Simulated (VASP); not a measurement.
# BaNiSbF (P4/nmm) in VASP: single point with r2SCAN

Aim: the single point of BaNiSbF with r2SCAN.

All numbers are computed with VASP 6.6.1; they aren't measurements. Logs are shortened: lines on timing, memory, paths and dates and some standing lists are left out, and cuts for length are marked.

## (1) The cell of the first run

Symmetry: P4/nmm, No. 129, tetragonal system. Conventional cell: a = 4.392 Å, b = 4.392 Å, c = 9.677 Å, α = 90.00°, β = 90.00°, γ = 90.00°. Ba (site symmetry 4mm) has 4 F at 2.63 Å and 4 Sb at 3.58 Å within 3.6 Å. F (site symmetry -4m2) has 4 Ba at 2.63 Å and 4 F at 3.11 Å within 3.5 Å. Within 3.6 Å of Ni (site symmetry -4m2) lie 4 Sb at 2.72 Å and 4 Ni at 3.11 Å. Within 3.6 Å of Sb (site symmetry 4mm) lie 4 Ni at 2.72 Å and 4 Ba at 3.58 Å.

## (2) Single point, r2SCAN

The input, POSCAR:

```
BaNiSbF
1.0
    4.3920908500      0.0000000000      0.0000000000
    0.0000000000      4.3920908500      0.0000000000
    0.0000000000      0.0000000000      9.6769892900
Ba F Ni Sb
2 2 2 2
Direct
    0.7500000000      0.7500000000      0.3507900000
    0.2500000000      0.2500000000      0.6492100000
    0.2500000000      0.7500000000      0.5000000000
    0.7500000000      0.2500000000      0.5000000000
    0.2500000000      0.7500000000      0.0000000000
    0.7500000000      0.2500000000      0.0000000000
    0.2500000000      0.2500000000      0.1660400000
    0.7500000000      0.7500000000      0.8339600000
```

The input, INCAR.step1:

```
SYSTEM = BaNiSbF
PREC = Accurate
ENCUT = 520
ISMEAR = -1
SIGMA = 0.1
LREAL = .False.
LASPH = .True.
NELM = 80
NBANDS = 42
GGA = PE
ALGO = Normal
EDIFF = 1E-4
LWAVE = .True.
LCHARG = .False.
```

The input, INCAR.step2:

```
SYSTEM = BaNiSbF
PREC = Accurate
ENCUT = 520
EDIFF = 1E-6
ISMEAR = -1
SIGMA = 0.1
LREAL = .False.
LASPH = .True.
NELM = 80
ALGO = Normal
ISIF = 2
LWAVE = .False.
LCHARG = .False.
METAGGA = R2SCAN
LMIXTAU = .True.
NBANDS = 42
ISTART = 1
```

The input, KPOINTS:

```
regular mesh
0
Gamma
  6 6 3
  0 0 0
```

Potentials or basis: VASP PAW PBE potentials, release 64 (Ba_sv, F, Ni, Sb).

Command:

```
> cat potpaw_PBE.64/Ba_sv/POTCAR potpaw_PBE.64/F/POTCAR potpaw_PBE.64/Ni/POTCAR potpaw_PBE.64/Sb/POTCAR > POTCAR
> cp INCAR.step1 INCAR
> mpirun -np 1 vasp_std > vasp.out
> cp INCAR.step2 INCAR
> mpirun -np 1 vasp_std > vasp.out
```

OUTCAR:

```text
SYSTEM = BaNiSbF
   PREC = Accurate
   ENCUT = 520
   EDIFF = 1E-6
   ISMEAR = -1
   LREAL = .False.
   LASPH = .True.
   NELM = 80
   ISIF = 2
   METAGGA = R2SCAN
   ISTART = 1

 ion  position               nearest neighbor table
   1  0.750  0.750  0.351-   3 2.63   4 2.63   4 2.63   3 2.63   7 3.58   7 3.58   7 3.58   7 3.58
                             2 4.24   2 4.24   2 4.24   2 4.24
   2  0.250  0.250  0.649-   3 2.63   4 2.63   3 2.63   4 2.63   8 3.58   8 3.58   8 3.58   8 3.58
                             1 4.24   1 4.24   1 4.24   1 4.24
   3  0.250  0.750  0.500-   1 2.63   2 2.63   2 2.63   1 2.63
   4  0.750  0.250  0.500-   1 2.63   2 2.63   1 2.63   2 2.63
   5  0.250  0.750  0.000-   7 2.72   8 2.72   7 2.72   8 2.72
   6  0.750  0.250  0.000-   7 2.72   8 2.72   8 2.72   7 2.72
   7  0.250  0.250  0.166-   5 2.72   6 2.72   5 2.72   6 2.72   1 3.58   1 3.58   1 3.58   1 3.58

   8  0.750  0.750  0.834-   5 2.72   6 2.72   6 2.72   5 2.72   2 3.58   2 3.58   2 3.58   2 3.58

  LATTYP: Found a simple tetragonal cell.
 ALAT       =     4.3920908500
 C/A-ratio  =     2.2032762118

  Lattice vectors:

 A1 = (   4.3920908500,   0.0000000000,   0.0000000000)
 A2 = (   0.0000000000,   4.3920908500,   0.0000000000)
 A3 = (   0.0000000000,   0.0000000000,   9.6769892900)

Analysis of symmetry for initial positions (statically):
=====================================================================
 Subroutine PRICEL returns:
 Original cell was already a primitive cell.

 Routine SETGRP: Setting up the symmetry group for a
 simple tetragonal supercell.

 Subroutine GETGRP returns: Found 16 space group operations
 (whereof  4 operations were pure point group operations)
 out of a pool of 16 trial point group operations.

The static configuration has the point symmetry C_2h.
 The point group associated with its full space group is D_4h.

Analysis of symmetry for dynamics (positions and initial velocities):
=====================================================================
 Subroutine PRICEL returns:
 Original cell was already a primitive cell.

 Routine SETGRP: Setting up the symmetry group for a
 simple tetragonal supercell.

 Subroutine GETGRP returns: Found 16 space group operations
 (whereof  4 operations were pure point group operations)
 out of a pool of 16 trial point group operations.

The dynamic configuration has the point symmetry C_2h.
 The point group associated with its full space group is D_4h.

 Subroutine INISYM returns: Found 16 space group operations
 (whereof  4 operations are pure point group operations),
 and found     1 'primitive' translations

----------------------------------------------------------------------------------------

                                     Primitive cell

  volume of cell :     186.6736

  direct lattice vectors                    reciprocal lattice vectors
     4.392090850  0.000000000  0.000000000     0.227681993  0.000000000  0.000000000
     0.000000000  4.392090850  0.000000000     0.000000000  0.227681993  0.000000000
     0.000000000  0.000000000  9.676989290     0.000000000  0.000000000  0.103337926

  length of vectors
     4.392090850  4.392090850  9.676989290     0.227681993  0.227681993  0.103337926

  position of ions in fractional coordinates (direct lattice)
     0.750000000  0.750000000  0.350790000
     0.250000000  0.250000000  0.649210000
     0.250000000  0.750000000  0.500000000
     0.750000000  0.250000000  0.500000000
     0.250000000  0.750000000  0.000000000
     0.750000000  0.250000000  0.000000000
     0.250000000  0.250000000  0.166040000
     0.750000000  0.750000000  0.833960000

  ion indices of the primitive-cell ions
   primitive index   ion index
                 1           1
                 2           2
                 3           3
                 4           4
                 5           5
                 6           6
                 7           7
                 8           8

----------------------------------------------------------------------------------------

 KPOINTS: regular mesh

Automatic generation of k-mesh.
 Grid dimensions read from file:
 generate k-points for:    6    6    3

 Generating k-lattice:

  Cartesian coordinates                     Fractional coordinates (reciprocal lattice)
     0.037946999  0.000000000  0.000000000     0.166666667  0.000000000  0.000000000
     0.000000000  0.037946999  0.000000000     0.000000000  0.166666667  0.000000000
     0.000000000  0.000000000  0.034445975     0.000000000  0.000000000  0.333333333

  Length of vectors
     0.037946999  0.037946999  0.034445975

  Shift w.r.t. Gamma in fractional coordinates (k-lattice)
     0.000000000  0.000000000  0.000000000

 Subroutine IBZKPT returns following result:
 ===========================================

 Found     20 irreducible k-points:

 Following reciprocal coordinates:
            Coordinates               Weight
  0.000000  0.000000  0.000000      1.000000
  0.166667  0.000000  0.000000      4.000000
  0.333333  0.000000  0.000000      4.000000
  0.500000  0.000000  0.000000      2.000000
  0.166667  0.166667  0.000000      4.000000
  0.333333  0.166667  0.000000      8.000000
[... 12 lines left out ...]
  0.500000  0.333333  0.333333      8.000000
  0.500000  0.500000  0.333333      2.000000
   k-points           NKPTS =     20   k-points in BZ     NKDIM =     20   number of bands    NBANDS=     42
   number of dos      NEDOS =    301   number of ions     NIONS =      8
   total plane-waves  NPLWV =  93312
   dimension x,y,z NGX =    36 NGY =   36 NGZ =   72
   dimension x,y,z NGXF=    72 NGYF=   72 NGZF=  144
   ions per type =               2   2   2   2
   NGX,Y,Z   is equivalent  to a cutoff of  13.63, 13.63, 12.37 a.u.
   NGXF,Y,Z  is equivalent  to a cutoff of  27.25, 27.25, 24.74 a.u.
 SYSTEM =  BaNiSbF
   PREC   = accura    normal or accurate (medium, high low for compatibility)
   ISTART =      1    job   : 0-new  1-cont  2-samecut
   ICHARG =      0    charge: 1-file 2-atom 10-const
   ISPIN  =      1    spin polarized calculation?
   LNONCOLLINEAR =      F non collinear calculations
   LSORBIT =      F    spin-orbit coupling
   LASPH  =      T    aspherical Exc in radial PAW
   ENCUT  =  520.0 eV  38.22 Ry    6.18 a.u.   8.17  8.17 17.99*2*pi/ulx,y,z
   NELM   =     80;   NELMIN=  2; NELMDL=  0     # of ELM steps
   EDIFF  = 0.1E-05   stopping-criterion for ELM
   LREAL  =      F    real-space projection
   EDIFFG = 0.1E-04   stopping-criterion for IOM
   NSW    =      0    number of steps for IOM
   IBRION =     -1    ionic relax: 0-MD 1-quasi-New 2-CG
   NFREE  =      0    steps in history (QN), initial steepest desc. (CG)
   ISIF   =      2    stress and relaxation
   ISYM   =      2    0-nonsym 1-usesym 2-fastsym
   POTIM  = 0.5000    time-step for ionic-motion
   TEBEG  =    0.0;   TEEND  =   0.0 temperature during run
   PSTRESS=    0.0 pullay stress
   NELECT =      64.0000    total number of electrons
   NUPDOWN=      -1.0000    fix difference up-down
   EMIN   =  10.00;   EMAX   =-10.00  energy-range for DOS
   EFERMI =   0.00;   METHOD = LEGACY
   ISMEAR =    -1;   SIGMA  =   0.10  broadening in eV -4-tet -1-fermi 0-gaus
   EFERMI_NEDOS =   21; number of points for ismear=-14 and -15
   IALGO  =     38    algorithm
   IMIX   =      4    mixing-type and parameters
     AMIX     =   0.40;   BMIX     =  1.00
     AMIX_MAG =   1.60;   BMIX_MAG =  1.00
  volume/ion in A,a.u.               =      23.33       157.47
  Fermi-wavevector in a.u.,A,eV,Ry     =   1.145796  2.165240 17.862379  1.312848
  Thomas-Fermi vector in A             =   2.282483
   LORBIT       =      0    0 simple, 1 ext, 2 COOP (PROOUT), +10 PAW based schemes
   METAGGA = R2SCAN    functional components
   LHFCALC =     F    Hartree Fock is set to
   AEXX    =    0.0000 exact exchange contribution
   IVDW    =     0    specifies the selected vdW correction
   LEPSILON=     F    determine dielectric tensor
   LRPA    =     F    only Hartree local field effects (RPA)
 non-spin polarized calculation
  energy-cutoff  :      520.00
  volume of cell :      186.67
 maximum number of plane-waves:      5079
 NGX is ok and might be reduce to    36
   NGX = 17   NGY = 17   NGZ = 35

 number of electron      63.9999948 magnetization

 Free energy of the ion-electron system (eV)
  ---------------------------------------------------
  ext. energy  EPLUGINS =         0.00000000
  ---------------------------------------------------
  free energy    TOTEN  =      -148.63681927 eV

  energy without entropy =     -148.46286035  energy(sigma->0) =     -148.54983981

 E-fermi :   4.6035     XC(G=0): -10.1073

 val. band max:        4.6016333716   @ k =   0.3333   0.0000   0.3333
 cond. band min:       4.6139037606   @ k =   0.0000   0.0000   0.0000
 fundamental gap:      0.0122703889
 Fermi energy:         4.6034729108

 k-point     1 :       0.0000    0.0000    0.0000
  band No.  band energies     occupation
      1     -24.4081      2.00000
      2     -24.1357      2.00000
      3     -21.1806      2.00000
      4     -21.1005      2.00000
      5      -9.1650      2.00000
      6      -9.1650      2.00000
[... 34 lines left out ...]
     41       9.2073      0.00000
     42       9.7749      0.00000

 k-point     2 :       0.1667    0.0000    0.0000
  band No.  band energies     occupation
      1     -24.3742      2.00000
      2     -24.1356      2.00000
      3     -21.2007      2.00000
      4     -21.1281      2.00000
      5      -9.2425      2.00000
      6      -9.1347      2.00000
[... 34 lines left out ...]
     41       9.0629      0.00000
     42       9.2673      0.00000

 k-point     3 :       0.3333    0.0000    0.0000
  band No.  band energies     occupation
      1     -24.2908      2.00000
      2     -24.1498      2.00000
      3     -21.2363      2.00000
      4     -21.1906      2.00000
      5      -9.2714      2.00000
      6      -9.1255      2.00000
[... 717 lines left out ...]
      4     -21.3161      2.00000
      5      -9.2447      2.00000
      6      -9.2447      2.00000
[... 34 lines left out ...]
     41       9.7808      0.00000
     42       9.7808      0.00000

 k-point    20 :       0.5000    0.5000    0.3333
  band No.  band energies     occupation
      1     -24.1260      2.00000
      2     -24.1260      2.00000
      3     -21.3428      2.00000
      4     -21.3428      2.00000
      5      -9.2164      2.00000
      6      -9.2164      2.00000
[... 34 lines left out ...]
     41       9.8194      0.00000
     42       9.8194      0.00000

------------------------ aborting loop because EDIFF is reached ----------------------------------------

  FORCE on cell =-STRESS in cart. coord.  units (eV):
  Direction    XX          YY          ZZ          XY          YZ          ZX
  --------------------------------------------------------------------------------------
  -------------------------------------------------------------------------------------
  Total       -3.5836673     -3.5836673     -5.8788679     -0.0000000      0.0000000      0.0000000
  in kB      -30.7578076    -30.7578076    -50.4569962     -0.0000000      0.0000000      0.0000000
  external PRESSURE =     -37.3242038 kB  Pullay stress =       0.0000000 kB

 VOLUME and BASIS-vectors are now :
 -----------------------------------------------------------------------------
  energy-cutoff  :      520.00
  volume of cell :      186.67
      direct lattice vectors                 reciprocal lattice vectors
     4.392090850  0.000000000  0.000000000     0.227681993  0.000000000  0.000000000
     0.000000000  4.392090850  0.000000000     0.000000000  0.227681993  0.000000000
     0.000000000  0.000000000  9.676989290     0.000000000  0.000000000  0.103337926

 POSITION                                       TOTAL-FORCE (eV/Angst)
 -----------------------------------------------------------------------------------
      3.29407      3.29407      3.39459         0.000000      0.000000     -0.392858
      1.09802      1.09802      6.28240         0.000000      0.000000      0.392858
      1.09802      3.29407      4.83849         0.000000      0.000000     -0.000000
      3.29407      1.09802      4.83849         0.000000      0.000000     -0.000000
      1.09802      3.29407      0.00000        -0.000000      0.000000     -0.000000
      3.29407      1.09802      0.00000         0.000000     -0.000000     -0.000000
      1.09802      1.09802      1.60677         0.000000     -0.000000     -2.367151
      3.29407      3.29407      8.07022         0.000000      0.000000      2.367151
 -----------------------------------------------------------------------------------
    total drift:                                0.000000      0.000000      0.000000

  FREE ENERGIE OF THE ION-ELECTRON SYSTEM (eV)
  ---------------------------------------------------
  free  energy   TOTEN  =      -148.6368192665 eV

  energy  without entropy=     -148.4628603502  energy(sigma->0) =     -148.54983981
```

Wall time 6.5 min (1 thread of Intel Xeon Platinum 8375C at 2.90GHz (Ice Lake), shared host); peak memory 0.43 GiB.

Results:

```
Free energy            : -148.6368 eV
Pressure               : -3.7 GPa
Largest force          : 2.367 eV/Å
Band gap on the k mesh : zero (bands 32 and 33 overlap by 0.64 eV)
```

Forces on the atoms (eV/Å):
```
Ba   0.000  0.000 -0.393
Ba   0.000  0.000  0.393
F    0.000  0.000  0.000
F    0.000  0.000  0.000
Ni   0.000  0.000  0.000
Ni   0.000  0.000  0.000
Sb   0.000  0.000 -2.367
Sb   0.000  0.000  2.367
```

Levels at points of the mesh, in eV from the Fermi level:
```csv
k point,band 28,band 29,band 30,band 31,band 32,band 33,band 34,band 35,band 36,band 37
"(0.00, 0.00, 0.00)",-0.89,-0.60,-0.57,-0.57,0.01,1.32,1.32,1.95,2.78,3.17
"(0.50, 0.00, 0.00)",-1.30,-1.27,-1.27,0.01,0.01,0.53,0.53,2.92,2.92,3.32
"(0.50, 0.50, 0.00)",-1.41,-1.07,-1.07,-1.02,-1.02,-0.43,-0.43,2.91,2.91,3.48
```

Caveat: the cell stands under tension; the PAW data sets were made with another functional, which shifts forces and pressure a little; spin-orbit coupling is left out, which moves the levels of the heavy elements; the run has no spin polarisation. With open d or f shells a metallic result of r2SCAN can be an artefact of self-interaction; +U or a hybrid may open a gap.
